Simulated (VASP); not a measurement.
Wanted: the native input for a VASP 6.6.1 run.

- Task: single point
- Functional: PBE
- Potentials or basis: VASP PAW PBE potentials, release 64 (S)
- Cutoff: 520 eV
- k mesh: 6 × 6 × 2
- Occupations: gaussian, width 0.1 eV
- Spin: no spin polarisation
- Dipole correction: no
- Further INCAR settings: ALGO = Normal; EDIFF = 1e-06; NBANDS = 34

The structure of S lies in POSCAR:

```
S
1.0
    3.8992467502     -0.0000000001      0.0000000000
   -1.9496233751      3.3768467413      0.0000000000
    0.0000000000      0.0000000000     19.2205109893
S
8
Direct
    0.0000000000      0.0000000000      0.1085359222
    0.0000000000      0.0000000000      0.6085359222
    0.0000000000      0.0000000000      0.3914640778
    0.0000000000      0.0000000000      0.8914640778
    0.3333333333      0.6666666667      0.1391124005
    0.6666666667      0.3333333333      0.6391124005
    0.3333333333      0.6666666667      0.3608875995
    0.6666666667      0.3333333333      0.8608875995
```

This isn't the form of S at room conditions, which is orthorhombic, of S8 rings.

These files were run (other wordings do the same):

INCAR

```
  PREC = Accurate
  ENCUT = 520
  EDIFF = 1E-6
  ISMEAR = 0
  SIGMA = 0.1
  LREAL = False
  LASPH = True
  NELM = 100
  ALGO = Normal
  ISIF = 2
  LWAVE = False
  LCHARG = False
  GGA = PE
  NBANDS = 34
```

KPOINTS

```
Automatic mesh
0
Gamma
  6 6 2
```

Potentials or basis: VASP PAW PBE potentials, release 64 (S).

The run is started by

```sh
$ cat potpaw_PBE.64/S/POTCAR > POTCAR
$ mpirun -np 1 vasp_std > vasp.out
```

It gave:

- Pressure: -0.1 GPa
- Largest force: 0.013 eV/Å
- Band gap on the k mesh: zero (bands 24 and 25 overlap by 0.81 eV)

Caveat: this functional lacks dispersion, which binds layers or chains, so the pressure and a relaxed spacing across them are unreliable.

Run time: 85 s on 1 thread of AMD EPYC 9R14 (Zen 4) (shared host), peak memory 0.34 GiB.
